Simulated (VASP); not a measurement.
Input of a VASP 6.6.1 run:

INCAR

```
SYSTEM = Si
  ALGO = Normal
  EDIFF = 1E-6
  ENCUT = 400
  GGA = PE
  GGA_COMPAT = .FALSE.
  ISIF = 2
  ISMEAR = 0
  LASPH = .TRUE.
  LCHARG = .FALSE.
  LREAL = .FALSE.
  LWAVE = .FALSE.
  NBANDS = 48
  NELM = 120
  PREC = Accurate
  SIGMA = 0.05
```

KPOINTS

```
k-points
0
G
  2 2 2
  0 0 0
```

POSCAR

```
Si
1.0
    0.0000000000      5.4300000000      5.4300000000
    5.4300000000      0.0000000000      5.4300000000
    5.4300000000      5.4300000000      0.0000000000
Si
17
Direct
    0.0000000000      0.0000000000      0.0000000000
    0.1250000000      0.1250000000      0.1250000000
    0.0000000000      0.0000000000      0.5000000000
    0.1250000000      0.1250000000      0.6250000000
    0.0000000000      0.5000000000      0.0000000000
    0.1250000000      0.6250000000      0.1250000000
    0.0000000000      0.5000000000      0.5000000000
    0.1250000000      0.6250000000      0.6250000000
    0.5000000000      0.0000000000      0.0000000000
    0.6250000000      0.1250000000      0.1250000000
    0.5000000000      0.0000000000      0.5000000000
    0.6250000000      0.1250000000      0.6250000000
    0.5000000000      0.5000000000      0.0000000000
    0.6250000000      0.6250000000      0.1250000000
    0.5000000000      0.5000000000      0.5000000000
    0.6250000000      0.6250000000      0.6250000000
    0.8607369245      0.3746575506      0.8846546041
```

Potentials or basis: VASP PAW PBE potentials, release 64 (Si).

Launch:

```console
$ cat potpaw_PBE.64/Si/POTCAR > POTCAR
$ mpirun -np 1 vasp_std > vasp.out
```

**Question.** What does it give for the largest force?

**Answer.** 1.567 eV/Å.

**Question.** Predict the pressure.

**Answer.** 5.9 GPa.

Forces on the atoms (eV/Å):
```
Si  -0.549  0.523 -0.399
Si   0.022  0.465  0.009
Si   0.045 -0.031 -0.060
Si  -0.427 -0.034  0.024
Si   0.306  0.388  0.437
Si   0.082 -0.038 -0.131
Si  -0.307 -0.235  0.331
Si  -0.010 -0.016  0.388
Si  -0.075 -0.120  0.059
Si  -0.049  0.051 -0.663
Si   0.117  0.072  0.041
Si  -0.002  0.000  0.003
Si   0.906 -0.945 -0.860
Si   0.601  0.068  0.063
Si  -0.038  0.052 -0.114
Si  -0.079 -0.550  0.077
Si  -0.543  0.351  0.795
```

Caveat: the k points lie up to 0.50 Å⁻¹ apart.

Run time: the PBE single point behind this (17 atoms in its input) needed 92 s of wall time on one MPI rank of Intel Xeon 8481C. The host was shared with other jobs.
